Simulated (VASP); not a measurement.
Here is a VASP 6.6.1 calculation.

File INCAR:

```
ALGO = Normal
EDIFF = 1E-6
ENCUT = 520
GGA = PE
ISIF = 2
ISMEAR = -1
LASPH = T
LCHARG = F
LREAL = F
LWAVE = F
NBANDS = 9
NELM = 100
PREC = Accurate
SIGMA = 0.08
```

File KPOINTS:

```
k-points
0
Gamma
  16 16 16
```

Contents of POSCAR:

```
S
1.0
    2.5807717355      0.0000000000      0.0000000000
    0.0000000000      2.5807717355      0.0000000000
    0.0000000000      0.0000000000      2.5807717355
S
1
Direct
    0.0000000000      0.0000000000      0.0000000000
```

Potentials or basis: VASP PAW PBE potentials, release 64 (S).

Launch:

```bash
$ cat potpaw_PBE.64/S/POTCAR > POTCAR
$ mpirun -np 1 vasp_std > vasp.out
```

(1) What does it give for the band gap on the k mesh?

(2) Predict the pressure.

## Answers

(1) zero (bands 3 and 4 overlap by 6.77 eV).

(2) -0.1 GPa.

Time and hardware: the PBE single point behind this took 23 s on one MPI rank of Intel Xeon 8259CL. The host was shared, so the time is rough.
